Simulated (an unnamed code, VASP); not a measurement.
# Two plane-wave programs on Ni

File INCAR:

```
SYSTEM = Ni
PREC = Accurate
ENCUT = 520
EDIFF = 1E-6
ISMEAR = -1
SIGMA = 0.05
LREAL = .False.
LASPH = .True.
NELM = 150
ALGO = Normal
ISIF = 2
LWAVE = .False.
LCHARG = .False.
ISPIN = 2
MAGMOM = 0.7 0.7
LORBIT = 11
LMAXMIX = 4
GGA = RE
NBANDS = 21
```

The input KPOINTS:

```
Automatic mesh
0
Gamma
  16 16 9
  0 0 0
```

Contents of POSCAR:

```
Ni
1.0
    2.5395674570      0.0000000000      0.0000000000
   -1.2697837285      2.1993299324      0.0000000000
    0.0000000000      0.0000000000      4.1590203103
Ni
2
Direct
    0.3333333333      0.6666666667      0.2500000000
    0.6666666667      0.3333333333      0.7500000000
```

Input for the unnamed code:

```yaml
crystal:
  lattice:
    - [2.539567457, 0.0, 0.0]
    - [-1.2697837285, 2.1993299324, 0.0]
    - [0.0, 0.0, 4.1590203103]
  atoms:
    - { symbol: Ni, position: [0.3333333333, 0.6666666667, 0.25], spin: 0.7 }
    - { symbol: Ni, position: [0.6666666667, 0.3333333333, 0.75], spin: 0.7 }
hamiltonian:
  xc: revpbe
  pseudopotentials:
    kind: paw
    paw:
      Ni: "pseudopotentials/Ni.paw"
basis:
  ecutwfc: 420
  fft_grid_basis: typed
kpoints:
  mp_grid: { grid: [16, 16, 9], shift: [0, 0, 0] }
magnetization:
  spin_polarized: true
scf:
  occupations: { method: fermi_dirac, width: 0.05 }
  lower_state_search: "off"
output:
  stress: true
  write_density: true
  write_potential: true
  elf: true
  volumetric_format: npy
```

Alike in both runs: task single point; functional revPBE; k mesh 16 × 16 × 9; occupations fermi-dirac, width 0.05 eV; collinear spin.

|  | VASP | unnamed code |
| --- | --- | --- |
| version | VASP 6.6.1 | unnamed code |
| potentials or method | VASP PAW PBE potentials, release 64 (Ni) | plane waves (420 eV) with PAW, scalar-relativistic |
| plane-wave cutoff (eV) | 520 | 420 |
| valence electrons in the cell | 20 | 36 |

```tsv
	VASP	unnamed code	unnamed code less VASP
pressure (GPa)	-6.5	-6.6	-0.09
traceless stress, the component that is largest in VASP (GPa)	0.27	0.18	-0.085
net moment per atom (μB)	0.66	0.69	+0.029
size of the moment on the site where the two differ most (μB)	0.68	0.73	+0.052
```

VASP's potentials were made for PBE, not for revPBE. Site moments also hang on the region over which each program counts them. With one functional, cell and mesh, what is left measures potentials, basis and numerics. VASP's potentials hold 20 valence electrons a cell and the unnamed code's 36, so a difference there can come from the potentials and not from the codes.
